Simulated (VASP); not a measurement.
# Cs2SnW3 (P-4m2) in VASP: single point with PBE

Aim: the single point of Cs2SnW3 with PBE.

Everything below comes from runs of VASP 6.6.1. Logs are shortened: lines on timing, memory, paths and dates and some standing lists are left out, and cuts for length are marked.

### 1 The cell of the first run

The structure is tetragonal, space group P-4m2 (No. 115). The conventional cell has a = 4.266 Å, b = 4.266 Å, c = 10.451 Å, α = 90.00°, β = 90.00°, γ = 90.00°. Within 4.7 Å of Cs (site symmetry 2mm) lie 6 W at 3.61 to 4.19 Å and 2 Sn at 4.19 Å and 8 Cs at 4.27 to 4.42 Å. Sn (site symmetry -4m2) has 8 W at 2.69 to 3.02 Å within 3.5 Å. W (site symmetry -4m2) has 4 W at 2.69 Å and 4 Sn at 3.02 Å within 3.5 Å. W (site symmetry 2mm) has 2 Sn at 2.69 Å and 2 W at 2.69 Å and 4 Cs at 3.61 Å within 3.7 Å.

The cell was generated, and may not be a known phase.

### 2 Single point, PBE

INCAR reads:

```
SYSTEM = Cs2SnW3
PREC = Accurate
ENCUT = 500
EDIFF = 1E-6
ISMEAR = 0
SIGMA = 0.1
LREAL = .False.
LASPH = .True.
NELM = 120
ALGO = Normal
ISIF = 2
LWAVE = .False.
LCHARG = .False.
GGA = PE
NBANDS = 46
GGA_COMPAT = .False.
```

KPOINTS reads:

```
regular mesh
0
Gamma
  4 4 2
  0 0 0
```

POSCAR reads:

```
Cs2SnW3
1.0
    4.2661627618      0.0000000000      0.0000000000
    0.0000000000      4.2661627618      0.0000000000
    0.0000000000      0.0000000000     10.4514785661
Cs Sn W
2 1 3
Direct
    0.5000000000      0.0000000000      0.3454832918
    0.0000000000      0.5000000000      0.6545167082
    0.5000000000      0.5000000000      0.0000000000
    0.0000000000      0.0000000000      0.0000000000
    0.5000000000      0.0000000000      0.8435461545
    0.0000000000      0.5000000000      0.1564538455
```

Potentials or basis: VASP PAW PBE potentials, release 64 (Cs_sv, Sn_d, W_sv).

On the command line:

```console
$ cat potpaw_PBE.64/Cs_sv/POTCAR potpaw_PBE.64/Sn_d/POTCAR potpaw_PBE.64/W_sv/POTCAR > POTCAR
$ mpirun -np 1 vasp_std > vasp.out
```

OUTCAR:

```text
SYSTEM = Cs2SnW3
   PREC = Accurate
   ENCUT = 500
   EDIFF = 1E-6
   ISMEAR = 0
   LREAL = .False.
   LASPH = .True.
   NELM = 120
   ISIF = 2
   GGA = PE

 ion  position               nearest neighbor table
   1  0.500  0.000  0.345-
   2  0.000  0.500  0.655-
   3  0.500  0.500  0.000-   5 2.69   6 2.69   5 2.69   6 2.69   4 3.02   4 3.02   4 3.02   4 3.02

   4  0.000  0.000  0.000-   5 2.69   6 2.69   6 2.69   5 2.69   3 3.02   3 3.02   3 3.02   3 3.02

   5  0.500  0.000  0.844-   3 2.69   4 2.69   3 2.69   4 2.69
   6  0.000  0.500  0.156-   3 2.69   4 2.69   4 2.69   3 2.69

  LATTYP: Found a simple tetragonal cell.
 ALAT       =     4.2661627618
 C/A-ratio  =     2.4498546234

  Lattice vectors:

 A1 = (   4.2661627618,   0.0000000000,   0.0000000000)
 A2 = (   0.0000000000,   4.2661627618,   0.0000000000)
 A3 = (   0.0000000000,   0.0000000000,  10.4514785661)

Analysis of symmetry for initial positions (statically):
=====================================================================
 Subroutine PRICEL returns:
 Original cell was already a primitive cell.

 Routine SETGRP: Setting up the symmetry group for a
 simple tetragonal supercell.

 Subroutine GETGRP returns: Found  8 space group operations
 (whereof  8 operations were pure point group operations)
 out of a pool of 16 trial point group operations.

The static configuration has the point symmetry D_2d.

Analysis of symmetry for dynamics (positions and initial velocities):
=====================================================================
 Subroutine PRICEL returns:
 Original cell was already a primitive cell.

 Routine SETGRP: Setting up the symmetry group for a
 simple tetragonal supercell.

 Subroutine GETGRP returns: Found  8 space group operations
 (whereof  8 operations were pure point group operations)
 out of a pool of 16 trial point group operations.

The dynamic configuration has the point symmetry D_2d.

 Subroutine INISYM returns: Found  8 space group operations
 (whereof  8 operations are pure point group operations),
 and found     1 'primitive' translations

----------------------------------------------------------------------------------------

[... 79 lines left out ...]
   ISTART =      0    job   : 0-new  1-cont  2-samecut
   ICHARG =      2    charge: 1-file 2-atom 10-const
   ISPIN  =      1    spin polarized calculation?
   LNONCOLLINEAR =      F non collinear calculations
   LSORBIT =      F    spin-orbit coupling
   LASPH  =      T    aspherical Exc in radial PAW
   ENCUT  =  500.0 eV  36.75 Ry    6.06 a.u.   7.78  7.78 19.06*2*pi/ulx,y,z
   NELM   =    120;   NELMIN=  2; NELMDL= -5     # of ELM steps
   EDIFF  = 0.1E-05   stopping-criterion for ELM
   LREAL  =      F    real-space projection
[... 7 lines left out ...]
   TEBEG  =    0.0;   TEEND  =   0.0 temperature during run
   PSTRESS=    0.0 pullay stress
   NELECT =      74.0000    total number of electrons
   NUPDOWN=      -1.0000    fix difference up-down
   EMIN   =  10.00;   EMAX   =-10.00  energy-range for DOS
   EFERMI =   0.00;   METHOD = LEGACY
   ISMEAR =     0;   SIGMA  =   0.10  broadening in eV -4-tet -1-fermi 0-gaus
   EFERMI_NEDOS =   21; number of points for ismear=-14 and -15
   IALGO  =     38    algorithm
   IMIX   =      4    mixing-type and parameters
     AMIX     =   0.40;   BMIX     =  1.00
     AMIX_MAG =   1.60;   BMIX_MAG =  1.00
  volume/ion in A,a.u.               =      31.70       213.94
  Fermi-wavevector in a.u.,A,eV,Ry     =   1.195092  2.258396 19.432440  1.428244
  Thomas-Fermi vector in A             =   2.331066
   LORBIT       =      0    0 simple, 1 ext, 2 COOP (PROOUT), +10 PAW based schemes
   GGA     = PE    functional components
   LHFCALC =     F    Hartree Fock is set to
   AEXX    =    0.0000 exact exchange contribution
   IVDW    =     0    specifies the selected vdW correction
   LEPSILON=     F    determine dielectric tensor
   LRPA    =     F    only Hartree local field effects (RPA)
 non-spin polarized calculation
 Gauss-broadening in eV      SIGMA  =   0.10
  energy-cutoff  :      500.00
  volume of cell :      190.22
 maximum number of plane-waves:      4868
 NGX is ok and might be reduce to    32
   NGX = 15   NGY = 15   NGZ = 39

 number of electron      74.0000005 magnetization

 Free energy of the ion-electron system (eV)
  ---------------------------------------------------
  ext. energy  EPLUGINS =         0.00000000
  ---------------------------------------------------
  free energy    TOTEN  =       -36.15158666 eV

  energy without entropy =      -36.08843414  energy(sigma->0) =      -36.12001040

 E-fermi :   4.9632     XC(G=0):  -9.5657

 val. band max:        4.9376154784   @ k =   0.5000   0.0000   0.5000
 cond. band min:       4.9664684956   @ k =   0.2500   0.2500   0.0000
 fundamental gap:      0.0288530172
 Fermi energy:         4.9631980328

 k-point     1 :       0.0000    0.0000    0.0000
  band No.  band energies     occupation
      1     -68.7706      2.00000
      2     -68.5507      2.00000
      3     -68.5384      2.00000
      4     -33.2035      2.00000
      5     -33.2035      2.00000
      6     -33.0168      2.00000
[... 577 lines left out ...]
     45       6.9566      0.00000
     46       7.6833      0.00000

------------------------ aborting loop because EDIFF is reached ----------------------------------------

  FORCE on cell =-STRESS in cart. coord.  units (eV):
  Direction    XX          YY          ZZ          XY          YZ          ZX
  --------------------------------------------------------------------------------------
  -------------------------------------------------------------------------------------
  Total       -0.1456790     -0.1456790      1.4258427      0.0000000     -0.0000000      0.0000000
  in kB       -1.2270296     -1.2270296     12.0096299      0.0000000     -0.0000000      0.0000000
  external PRESSURE =       3.1851902 kB  Pullay stress =       0.0000000 kB

 VOLUME and BASIS-vectors are now :
 -----------------------------------------------------------------------------
  energy-cutoff  :      500.00
  volume of cell :      190.22
      direct lattice vectors                 reciprocal lattice vectors
     4.266162762  0.000000000  0.000000000     0.234402684  0.000000000  0.000000000
     0.000000000  4.266162762  0.000000000     0.000000000  0.234402684  0.000000000
     0.000000000  0.000000000 10.451478566     0.000000000  0.000000000  0.095680242

 POSITION                                       TOTAL-FORCE (eV/Angst)
 -----------------------------------------------------------------------------------
      2.13308      0.00000      3.61081        -0.000000      0.000000      0.048773
      0.00000      2.13308      6.84067        -0.000000      0.000000     -0.048773
      2.13308      2.13308      0.00000        -0.000000     -0.000000     -0.000000
      0.00000      0.00000      0.00000        -0.000000      0.000000     -0.000000
      2.13308      0.00000      8.81630         0.000000      0.000000      0.063288
      0.00000      2.13308      1.63517        -0.000000      0.000000     -0.063288
 -----------------------------------------------------------------------------------
    total drift:                                0.000000     -0.000000     -0.000000

  FREE ENERGIE OF THE ION-ELECTRON SYSTEM (eV)
  ---------------------------------------------------
  free  energy   TOTEN  =       -36.1515866633 eV

  energy  without entropy=      -36.0884341377  energy(sigma->0) =      -36.12001040
```

OSZICAR:

```text
N       E                     dE             d eps       ncg     rms          rms(c)
DAV:   1     0.854703606304E+03    0.85470E+03   -0.37258E+04  1160   0.170E+03
DAV:   2     0.570106795685E+02   -0.79769E+03   -0.77764E+03  1142   0.498E+02
DAV:   3    -0.331984155898E+02   -0.90209E+02   -0.86967E+02  1312   0.153E+02
DAV:   4    -0.384411831182E+02   -0.52428E+01   -0.51251E+01  1368   0.353E+01
DAV:   5    -0.386061586547E+02   -0.16498E+00   -0.16391E+00  1458   0.640E+00    0.233E+01
DAV:   6    -0.364286435636E+02    0.21775E+01   -0.69186E+00  1322   0.135E+01    0.944E+00
DAV:   7    -0.362920956273E+02    0.13655E+00   -0.25365E+00  1334   0.914E+00    0.254E+00
DAV:   8    -0.362048408162E+02    0.87255E-01   -0.11645E+00  1428   0.509E+00    0.163E+00
DAV:   9    -0.361592632854E+02    0.45578E-01   -0.33349E-01  1396   0.338E+00    0.997E-01
DAV:  10    -0.361514525224E+02    0.78108E-02   -0.53898E-02  1394   0.143E+00    0.303E-01
DAV:  11    -0.361513421656E+02    0.11036E-03   -0.63074E-03  1426   0.499E-01    0.149E-01
DAV:  12    -0.361515387468E+02   -0.19658E-03   -0.45766E-04  1350   0.119E-01    0.436E-02
DAV:  13    -0.361515819606E+02   -0.43214E-04   -0.95263E-05  1374   0.553E-02    0.117E-02
DAV:  14    -0.361515851119E+02   -0.31513E-05   -0.11276E-05  1252   0.173E-02    0.434E-03
DAV:  15    -0.361515864242E+02   -0.13123E-05   -0.29926E-06   998   0.845E-03    0.128E-03
DAV:  16    -0.361515866633E+02   -0.23911E-06   -0.32980E-07   756   0.322E-03
   1 F= -.36151587E+02 E0= -.36120010E+02  d E =-.631525E-01
```

stdout:

```text
POSCAR found type information on POSCAR CsSnW
 POSCAR found :  3 types and       6 ions
 scaLAPACK will be used
 LDA part: xc-table for (Slater+PW92), standard interpolation
 POSCAR, INCAR and KPOINTS ok, starting setup
 FFT: planning ... GRIDC
 FFT: planning ... GRID_SOFT
 FFT: planning ... GRID
 WAVECAR not read
 entering main loop
```

It took 59 s on 1 thread of Intel Xeon 8481C, shared host; peak memory 0.32 GiB.

What came out:

```yaml
Free_energy: -36.1516 eV
Pressure: 0.3 GPa
Largest_force: 0.063 eV/Å
Band_gap_on_the_k_mesh: zero (bands 37 and 38 overlap by 0.48 eV)
```

Forces on the atoms (eV/Å):
```
Cs   0.000  0.000  0.049
Cs   0.000  0.000 -0.049
Sn   0.000  0.000  0.000
W    0.000  0.000  0.000
W    0.000  0.000  0.063
W    0.000  0.000 -0.063
```

Stress tensor (GPa, compression positive):
```
-0.12  0.00  0.00
 0.00 -0.12  0.00
 0.00  0.00  1.20
```

Caveat: the k points lie up to 0.37 Å⁻¹ apart; spin-orbit coupling is left out, which moves the levels of the heavy elements.

The gap in the log of VASP goes by the Fermi energy; the results here count the filled bands.